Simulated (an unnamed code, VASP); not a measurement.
Two plane-wave programs on SiNi3

File INCAR:

```
PREC = Accurate ; ENCUT = 520
EDIFF = 1E-7 ; ISMEAR = -1
SIGMA = 0.05 ; LREAL = False
LASPH = True ; NELM = 150
ALGO = Normal ; ISIF = 2
LWAVE = False ; LCHARG = False
ISPIN = 2 ; MAGMOM = 1 1 1 0
LORBIT = 11 ; LMAXMIX = 4
NBANDS = 29
```

Contents of KPOINTS:

```
regular mesh
0
Gamma
  8 8 8
```

Contents of POSCAR:

```
SiNi3
1.0
    3.5420000000      0.0000000000      0.0000000000
    0.0000000000      3.5420000000      0.0000000000
    0.0000000000      0.0000000000      3.5420000000
Ni Si
3 1
Direct
    0.5000000000      0.5000000000      0.0000000000
    0.5000000000      0.0000000000      0.5000000000
    0.0000000000      0.5000000000      0.5000000000
    0.0000000000      0.0000000000      0.0000000000
```

The input input.yaml:

```yaml
crystal:
  lattice:
    - [3.542, 0.0, 0.0]
    - [0.0, 3.542, 0.0]
    - [0.0, 0.0, 3.542]
  atoms:
    - { symbol: Ni, position: [0.5, 0.5, 0.0], spin: 1.0 }
    - { symbol: Ni, position: [0.5, 0.0, 0.5], spin: 1.0 }
    - { symbol: Ni, position: [0.0, 0.5, 0.5], spin: 1.0 }
    - { symbol: Si, position: [0.0, 0.0, 0.0] }
hamiltonian:
  xc: lda
  pseudopotentials: { kind: paw }
magnetization:
  spin_polarized: true
kpoints:
  mp_grid: { grid: [8, 8, 8] }
  band_path:
    path:
      - [[0.0, 0.0, 0.0], [0.0, 0.5, 0.0], [0.5, 0.5, 0.0], [0.0, 0.0, 0.0], [0.5, 0.5, 0.5], [0.0, 0.5, 0.0]]
      - [[0.5, 0.5, 0.0], [0.5, 0.5, 0.5]]
    npoints: 14
scf:
  occupations: { method: fermi_dirac, width: 0.05 }
  n_extra_bands: 10
output:
  forces: true
  stress: true
  eigenvalues: true
  fatbands: true
  write_density: true
  write_potential: true
  elf: true
  volumetric_format: npy
```

Alike in both runs: functional LDA; k mesh 8 × 8 × 8; occupations fermi-dirac, width 0.05 eV; collinear spin.

```csv
,VASP,unnamed code
version,VASP 6.6.1,unnamed code
potentials or method,"VASP PAW LDA potentials, release 64 (Ni, Si)",unnamed-code PAW
plane-wave cutoff (eV),520,420
valence electrons in the cell,34,58
task,single point,band structure
```

```csv
,VASP,unnamed code,unnamed code less VASP
gap on the k mesh at the Fermi level (eV),none,none,-
pressure (GPa),-19.9,-20.2,-0.30
net moment per atom (μB),0.00,0.00,0.000
```

LDA's correlation is that of Perdew and Zunger in VASP and of Perdew and Wang (1992) in the unnamed code. A gap of «none» marks a metal or a gap that the smearing closes. VASP's potentials hold 34 valence electrons a cell and the unnamed code's 58, so a difference there can come from the potentials and not from the codes.

How long it took:

- unnamed code: 14 s of wall time on 1 thread of an Intel Xeon at 2.3 GHz, started by `dft run input.yaml --threads 1 --pin off --max-ram 3584MiB --backend cpu --events-out ev --progress --plain --runs-dir out`.

Each run was timed once on a shared host, so it is rough. A time includes anything else that the run computed. The unnamed code was a development build.
